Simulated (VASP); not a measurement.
# SnC2 (I4/mmm) in VASP: a series of runs

The runs below take SnC2 through single point, relaxation of cell and atoms, with PBE.

Program: VASP 6.6.1. These are calculated values, not measurements. Logs are shortened: lines on timing, memory, paths and dates and some standing lists are left out, and cuts for length are marked.

## 1. The cell of the first run

The structure is tetragonal, space group I4/mmm (No. 139). The conventional cell has a = 4.070 Å, b = 4.070 Å, c = 6.597 Å, α = 90.00°, β = 90.00°, γ = 90.00°. Sn (site symmetry 4/mmm) has 10 C at 2.66 to 2.95 Å within 3.5 Å. Within 1.7 Å of C (site symmetry 4mm) lie 1 C at 1.27 Å.

## 2. Single point, PBE

Contents of INCAR:

```
SYSTEM = SnC2
PREC = Accurate ; ENCUT = 520
EDIFF = 1E-7 ; ISMEAR = 0
SIGMA = 0.02 ; LREAL = .FALSE.
LASPH = .TRUE. ; NELM = 100
ALGO = Normal ; ISIF = 2
LWAVE = .FALSE. ; LCHARG = .FALSE.
GGA = PE ; NBANDS = 18
```

Contents of KPOINTS:

```
Automatic mesh
0
G
  10 10 10
  0 0 0
```

Contents of POSCAR:

```
SnC2
1.0
   -2.0349669140      2.0349669140      3.2982960436
    2.0349669140     -2.0349669140      3.2982960436
    2.0349669140      2.0349669140     -3.2982960436
Sn C
1 2
Direct
    0.0000000000      0.0000000000      0.0000000000
    0.5962663696      0.5962663696      0.0000000000
    0.4037336304      0.4037336304      0.0000000000
```

Potentials or basis: VASP PAW PBE potentials, release 64 (Sn_d, C).

The run is started by

```sh
> cat potpaw_PBE.64/Sn_d/POTCAR potpaw_PBE.64/C/POTCAR > POTCAR
> mpirun -np 1 vasp_std > vasp.out
```

OUTCAR:

```text
SYSTEM = SnC2
   PREC = Accurate
   ENCUT = 520
   EDIFF = 1E-7
   ISMEAR = 0
   LREAL = .FALSE.
   LASPH = .TRUE.
   NELM = 100
   ISIF = 2
   GGA = PE

 ion  position               nearest neighbor table
   1  0.000  0.000  0.000-   2 2.66   3 2.66
   2  0.596  0.596  0.000-   3 1.27   1 2.66
   3  0.404  0.404  0.000-   2 1.27   1 2.66

  LATTYP: Found a body centered tetragonal cell.
 ALAT       =     4.0699338280
 C/A-ratio  =     1.6208106485

  Lattice vectors:

 A1 = (  -2.0349669140,   2.0349669140,   3.2982960436)
 A2 = (   2.0349669140,  -2.0349669140,   3.2982960436)
 A3 = (   2.0349669140,   2.0349669140,  -3.2982960436)

Analysis of symmetry for initial positions (statically):
=====================================================================
 Subroutine PRICEL returns:
 Original cell was already a primitive cell.

 Routine SETGRP: Setting up the symmetry group for a
 body centered tetragonal supercell.

 Subroutine GETGRP returns: Found 16 space group operations
 (whereof 16 operations were pure point group operations)
 out of a pool of 16 trial point group operations.

The static configuration has the point symmetry D_4h.

Analysis of symmetry for dynamics (positions and initial velocities):
=====================================================================
 Subroutine PRICEL returns:
 Original cell was already a primitive cell.

 Routine SETGRP: Setting up the symmetry group for a
 body centered tetragonal supercell.

 Subroutine GETGRP returns: Found 16 space group operations
 (whereof 16 operations were pure point group operations)
 out of a pool of 16 trial point group operations.

The dynamic configuration has the point symmetry D_4h.

 Subroutine INISYM returns: Found 16 space group operations
 (whereof 16 operations are pure point group operations),
 and found     1 'primitive' translations

----------------------------------------------------------------------------------------

                                     Primitive cell

  volume of cell :      54.6342

  direct lattice vectors                    reciprocal lattice vectors
    -2.034966914  2.034966914  3.298296044     0.000000000  0.245704240  0.151593427
     2.034966914 -2.034966914  3.298296044     0.245704240  0.000000000  0.151593427
     2.034966914  2.034966914 -3.298296044     0.245704240  0.245704240  0.000000000

  length of vectors
     4.377320810  4.377320810  4.377320810     0.288705976  0.288705976  0.347478269

  position of ions in fractional coordinates (direct lattice)
     0.000000000  0.000000000  0.000000000
     0.596266370  0.596266370  0.000000000
     0.403733630  0.403733630  0.000000000

  ion indices of the primitive-cell ions
   primitive index   ion index
                 1           1
                 2           2
                 3           3

----------------------------------------------------------------------------------------

 KPOINTS: Automatic mesh

Automatic generation of k-mesh.
 Grid dimensions read from file:
 generate k-points for:   10   10   10

 Generating k-lattice:

  Cartesian coordinates                     Fractional coordinates (reciprocal lattice)
     0.000000000  0.024570424  0.015159343     0.100000000  0.000000000  0.000000000
     0.024570424  0.000000000  0.015159343     0.000000000  0.100000000  0.000000000
     0.024570424  0.024570424  0.000000000     0.000000000  0.000000000  0.100000000

  Length of vectors
     0.028870598  0.028870598  0.034747827

  Shift w.r.t. Gamma in fractional coordinates (k-lattice)
     0.000000000  0.000000000  0.000000000

 Subroutine IBZKPT returns following result:
 ===========================================

 Found    102 irreducible k-points:

 Following reciprocal coordinates:
            Coordinates               Weight
  0.000000  0.000000  0.000000      1.000000
  0.100000  0.000000 -0.000000      8.000000
  0.200000  0.000000 -0.000000      8.000000
  0.300000  0.000000 -0.000000      8.000000
  0.400000  0.000000  0.000000      8.000000
  0.500000  0.000000 -0.000000      4.000000
[... 16 lines left out ...]
  0.300000  0.300000 -0.000000      8.000000
  0.400000  0.300000 -0.000000     16.000000
 [... further k-points ...]
   k-points           NKPTS =    102   k-points in BZ     NKDIM =    102   number of bands    NBANDS=     18
   number of dos      NEDOS =    301   number of ions     NIONS =      3
   total plane-waves  NPLWV =  46656
   dimension x,y,z NGX =    36 NGY =   36 NGZ =   36
   dimension x,y,z NGXF=    72 NGYF=   72 NGZF=   72
   ions per type =               1   2
   NGX,Y,Z   is equivalent  to a cutoff of  13.67, 13.67, 13.67 a.u.
   NGXF,Y,Z  is equivalent  to a cutoff of  27.34, 27.34, 27.34 a.u.
 SYSTEM =  SnC2
   PREC   = accura    normal or accurate (medium, high low for compatibility)
   ISTART =      0    job   : 0-new  1-cont  2-samecut
   ICHARG =      2    charge: 1-file 2-atom 10-const
   ISPIN  =      1    spin polarized calculation?
   LNONCOLLINEAR =      F non collinear calculations
   LSORBIT =      F    spin-orbit coupling
   LASPH  =      T    aspherical Exc in radial PAW
   ENCUT  =  520.0 eV  38.22 Ry    6.18 a.u.   8.14  8.14  8.14*2*pi/ulx,y,z
   NELM   =    100;   NELMIN=  2; NELMDL= -5     # of ELM steps
   EDIFF  = 0.1E-06   stopping-criterion for ELM
   LREAL  =      F    real-space projection
   EDIFFG = 0.1E-05   stopping-criterion for IOM
   NSW    =      0    number of steps for IOM
   IBRION =     -1    ionic relax: 0-MD 1-quasi-New 2-CG
   NFREE  =      0    steps in history (QN), initial steepest desc. (CG)
   ISIF   =      2    stress and relaxation
   ISYM   =      2    0-nonsym 1-usesym 2-fastsym
   POTIM  = 0.5000    time-step for ionic-motion
   TEBEG  =    0.0;   TEEND  =   0.0 temperature during run
   PSTRESS=    0.0 pullay stress
   NELECT =      22.0000    total number of electrons
   NUPDOWN=      -1.0000    fix difference up-down
   EMIN   =  10.00;   EMAX   =-10.00  energy-range for DOS
   EFERMI =   0.00;   METHOD = LEGACY
   ISMEAR =     0;   SIGMA  =   0.02  broadening in eV -4-tet -1-fermi 0-gaus
   EFERMI_NEDOS =   21; number of points for ismear=-14 and -15
   IALGO  =     38    algorithm
   IMIX   =      4    mixing-type and parameters
     AMIX     =   0.40;   BMIX     =  1.00
     AMIX_MAG =   1.60;   BMIX_MAG =  1.00
  volume/ion in A,a.u.               =      18.21       122.90
  Fermi-wavevector in a.u.,A,eV,Ry     =   1.208911  2.284510 19.884445  1.461465
  Thomas-Fermi vector in A             =   2.344504
   LORBIT       =      0    0 simple, 1 ext, 2 COOP (PROOUT), +10 PAW based schemes
   GGA     = PE    functional components
   LHFCALC =     F    Hartree Fock is set to
   AEXX    =    0.0000 exact exchange contribution
   IVDW    =     0    specifies the selected vdW correction
   LEPSILON=     F    determine dielectric tensor
   LRPA    =     F    only Hartree local field effects (RPA)
 non-spin polarized calculation
 Gauss-broadening in eV      SIGMA  =   0.02
  energy-cutoff  :      520.00
  volume of cell :       54.63
 maximum number of plane-waves:      1494
 NGX is ok and might be reduce to    36
   NGX = 17   NGY = 17   NGZ = 17

 number of electron      21.9999998 magnetization

 Free energy of the ion-electron system (eV)
  ---------------------------------------------------
  ext. energy  EPLUGINS =         0.00000000
  ---------------------------------------------------
  free energy    TOTEN  =       -18.19754502 eV

  energy without entropy =      -18.19754502  energy(sigma->0) =      -18.19754502

 E-fermi :   4.8727     XC(G=0):  -9.5008

 val. band max:        4.6892267274   @ k =  -0.1000   0.1000   0.1000
 cond. band min:       5.6327832788   @ k =   0.5000   0.0000  -0.0000
 fundamental gap:      0.9435565514
 Fermi energy:         4.8726608818

 k-point     1 :       0.0000    0.0000    0.0000
  band No.  band energies     occupation
      1     -16.9032      2.00000
      2     -16.8750      2.00000
      3     -16.8305      2.00000
      4     -16.8305      2.00000
      5     -16.8042      2.00000
      6     -10.0529      2.00000
[... 10 lines left out ...]
     17      11.6515      0.00000
     18      13.4796      0.00000

 k-point     2 :       0.1000    0.0000   -0.0000
  band No.  band energies     occupation
      1     -16.9019      2.00000
      2     -16.8758      2.00000
      3     -16.8305      2.00000
      4     -16.8298      2.00000
      5     -16.8038      2.00000
      6     -10.0153      2.00000
[... 10 lines left out ...]
     17      11.8636      0.00000
     18      13.9450      0.00000

 k-point     3 :       0.2000    0.0000   -0.0000
  band No.  band energies     occupation
      1     -16.8986      2.00000
      2     -16.8778      2.00000
      3     -16.8307      2.00000
      4     -16.8281      2.00000
      5     -16.8026      2.00000
      6      -9.9136      2.00000
[... 10 lines left out ...]
     17      12.2994      0.00000
     18      14.9518      0.00000

 k-point     4 :       0.3000    0.0000   -0.0000
  band No.  band energies     occupation
      1     -16.8947      2.00000
      2     -16.8803      2.00000
      3     -16.8312      2.00000
      4     -16.8258      2.00000
      5     -16.8008      2.00000
      6      -9.7804      2.00000
[... 10 lines left out ...]
     17      12.8583      0.00000
     18      15.3585      0.00000

 k-point     5 :       0.4000    0.0000    0.0000
  band No.  band energies     occupation
      1     -16.8918      2.00000
      2     -16.8824      2.00000
      3     -16.8317      2.00000
      4     -16.8240      2.00000
      5     -16.7990      2.00000
      6      -9.6657      2.00000
[... 10 lines left out ...]
     17      13.0740      0.00000
     18      15.3520      0.00000

 k-point     6 :       0.5000    0.0000   -0.0000
  band No.  band energies     occupation
      1     -16.8906      2.00000
      2     -16.8832      2.00000
      3     -16.8319      2.00000
      4     -16.8233      2.00000
      5     -16.7982      2.00000
      6      -9.6200      2.00000
[... 10 lines left out ...]
     17      12.7856      0.00000
     18      15.7897      0.00000

 k-point     7 :       0.1000    0.1000   -0.0000
  band No.  band energies     occupation
      1     -16.9007      2.00000
      2     -16.8765      2.00000
      3     -16.8300      2.00000
      4     -16.8288      2.00000
      5     -16.8039      2.00000
      6      -9.9605      2.00000
[... 10 lines left out ...]
     17      11.9197      0.00000
     18      14.7027      0.00000

 k-point     8 :       0.2000    0.1000   -0.0000
  band No.  band energies     occupation
      1     -16.8974      2.00000
      2     -16.8787      2.00000
      3     -16.8298      2.00000
      4     -16.8272      2.00000
      5     -16.8029      2.00000
      6      -9.8500      2.00000
[... 10 lines left out ...]
     17      12.3537      0.00000
     18      15.5774      0.00000
[... 229 lines left out ...]
     17      14.1387      0.00000
     18      16.0999      0.00000

 k-point    20 :      -0.4000    0.2000    0.0000
  band No.  band energies     occupation
      1     -16.8890      2.00000
      2     -16.8854      2.00000
      3     -16.8335      2.00000
      4     -16.8247      2.00000
      5     -16.7970      2.00000
      6      -9.6290      2.00000
[... 10 lines left out ...]
     17      14.6207      0.00000
     18      16.0118      0.00000

 k-point    21 :      -0.3000    0.2000    0.0000
  band No.  band energies     occupation
      1     -16.8886      2.00000
      2     -16.8860      2.00000
      3     -16.8339      2.00000
      4     -16.8259      2.00000
      5     -16.7981      2.00000
      6      -9.7416      2.00000
[... 10 lines left out ...]
     17      14.8195      0.00000
     18      15.7011      0.00000

 k-point    22 :      -0.2000    0.2000    0.0000
  band No.  band energies     occupation
      1     -16.8930      2.00000
      2     -16.8823      2.00000
      3     -16.8332      2.00000
      4     -16.8273      2.00000
      5     -16.7998      2.00000
      6      -9.8491      2.00000
[... 10 lines left out ...]
     17      14.2691      0.00000
     18      14.9275      0.00000

 k-point    23 :       0.3000    0.3000   -0.0000
  band No.  band energies     occupation
      1     -16.8902      2.00000
      2     -16.8847      2.00000
      3     -16.8295      2.00000
      4     -16.8254      2.00000
      5     -16.7989      2.00000
      6      -9.5417      2.00000
[... 10 lines left out ...]
     17      14.6820      0.00000
     18      14.8727      0.00000

 k-point    24 :       0.4000    0.3000   -0.0000
  band No.  band energies     occupation
      1     -16.8943      2.00000
      2     -16.8807      2.00000
      3     -16.8322      2.00000
      4     -16.8239      2.00000
      5     -16.7970      2.00000
      6      -9.4904      2.00000
[... 10 lines left out ...]
     17      15.0568      0.00000
     18      15.8014      0.00000

 [... further k-points ...]
[... 5 lines left out ...]
  --------------------------------------------------------------------------------------
  -------------------------------------------------------------------------------------
  Total       -0.0137729     -0.0137729      0.1198776      0.0000000      0.0000000      0.0000000
  in kB       -0.4038965     -0.4038965      3.5154764      0.0000000      0.0000000      0.0000000
  external PRESSURE =       0.9025611 kB  Pullay stress =       0.0000000 kB

 VOLUME and BASIS-vectors are now :
 -----------------------------------------------------------------------------
  energy-cutoff  :      520.00
  volume of cell :       54.63
      direct lattice vectors                 reciprocal lattice vectors
    -2.034966914  2.034966914  3.298296044     0.000000000  0.245704240  0.151593427
     2.034966914 -2.034966914  3.298296044     0.245704240  0.000000000  0.151593427
     2.034966914  2.034966914 -3.298296044     0.245704240  0.245704240  0.000000000

 POSITION                                       TOTAL-FORCE (eV/Angst)
 -----------------------------------------------------------------------------------
      0.00000      0.00000      0.00000         0.000000      0.000000      0.000000
      0.00000      0.00000      3.93333        -0.000000     -0.000000      0.107632
      0.00000      0.00000      2.66327         0.000000      0.000000     -0.107632
 -----------------------------------------------------------------------------------
    total drift:                                0.000000      0.000000     -0.000000

  FREE ENERGIE OF THE ION-ELECTRON SYSTEM (eV)
  ---------------------------------------------------
  free  energy   TOTEN  =       -18.1975450206 eV

  energy  without entropy=      -18.1975450206  energy(sigma->0) =      -18.19754502
```

Run time: 80 s. Hardware: 1 thread of Intel Xeon Platinum 8488C (Sapphire Rapids), shared host; peak memory 0.26 GiB.

Results:

```
Free energy            : -18.1975 eV
Pressure               : 0.1 GPa
Largest force          : 0.108 eV/Å
Band gap on the k mesh : 0.94 eV, indirect (least direct gap 1.70 eV)
```

Forces in eV/Å, atoms in the order of the input:
```
Sn   0.000  0.000  0.000
C    0.000  0.000  0.108
C    0.000  0.000 -0.108
```

Stress tensor (GPa, compression positive):
```
-0.04  0.00  0.00
 0.00 -0.04  0.00
 0.00  0.00  0.35
```

Caveat: spin-orbit coupling is left out, which moves the levels of the heavy elements. PBE gaps usually lie below the measured ones, often by a third to a half.

## 3. Relaxation of cell and atoms, PBE

Contents of INCAR:

```
PREC = Accurate ; ENCUT = 600
EDIFF = 1E-6 ; ISMEAR = 0
SIGMA = 0.02 ; LREAL = F
LASPH = T ; NELM = 100
ALGO = Normal ; ISIF = 3
LWAVE = F ; LCHARG = F
GGA = PE ; IBRION = 2
NSW = 100 ; EDIFFG = -0.005
```

Contents of KPOINTS:

```
regular mesh
0
Gamma
  10 10 10
```

Contents of POSCAR:

```
SnC2
1.0
   -2.0354007501      2.0354007501      3.2972977774
    2.0354007501     -2.0354007501      3.2972977774
    2.0354007501      2.0354007501     -3.2972977774
Sn C
1 2
Direct
    0.0000000000      0.0000000000      0.0000000000
    0.5963328782      0.5963328782      0.0000000000
    0.4036671218      0.4036671218      0.0000000000
```

Potentials or basis: VASP PAW PBE potentials, release 64 (Sn_d, C).

The run is started by

```sh
> cat potpaw_PBE.64/Sn_d/POTCAR potpaw_PBE.64/C/POTCAR > POTCAR
> mpirun -np 1 vasp_std > vasp.out
```

Wall time 5.3 min (1 thread of Intel Xeon Platinum 8488C (Sapphire Rapids), shared host); peak memory 0.28 GiB.

It converged, with:

```
Free energy                            : -18.1995 eV
Relaxed volume                         : 18.18 Å³/atom
Relaxed cell                           : a = 4.375 Å, b = 4.375 Å, c = 4.375 Å, α = 124.60°, β = 124.60°, γ = 82.21°
Space group after relaxing (to 0.05 Å) : I4/mmm (No. 139)
Energy gained by relaxing              : 0.0 meV/atom
Ionic steps                            : 13
Pressure after relaxing                : 0.0 GPa
Band gap on the k mesh                 : 0.94 eV, indirect (least direct gap 1.69 eV)
```

Forces on the atoms (eV/Å):
```
Sn   0.000  0.000  0.000
C    0.000  0.000  0.002
C    0.000  0.000 -0.002
```

Final structure:
```xyz
3
Lattice="-2.0339 2.0339 3.2969 2.0339 -2.0339 3.2969 2.0339 2.0339 -3.2969" Properties=species:S:1:pos:R:3 pbc="T T T"
Sn    0.0000    0.0000    0.0000
C     0.0000    0.0000    3.9326
C     0.0000    0.0000    2.6612
```

Levels at points of the mesh, in eV from the valence-band top:
```
           k point  band 8  band 9  band 10  band 11  band 12  band 13  band 14  band 15
(0.00, 0.00, 0.00)   -4.55   -3.16    -3.16    -0.23     2.84     2.84     3.02     4.49
(0.50, 0.00, 0.00)   -4.22   -3.93    -3.02    -0.79     0.94     2.02     2.68     4.95
(0.50, 0.50, 0.00)   -5.62   -5.51    -4.21    -0.90     1.09     3.96     4.16     4.18
(0.50, 0.50, 0.50)   -5.95   -4.04    -4.04    -1.45     4.54     4.76     4.88     4.88
```

Caveat: spin-orbit coupling is left out, which moves the levels of the heavy elements. As with any semilocal functional, this PBE gap is likely too small.
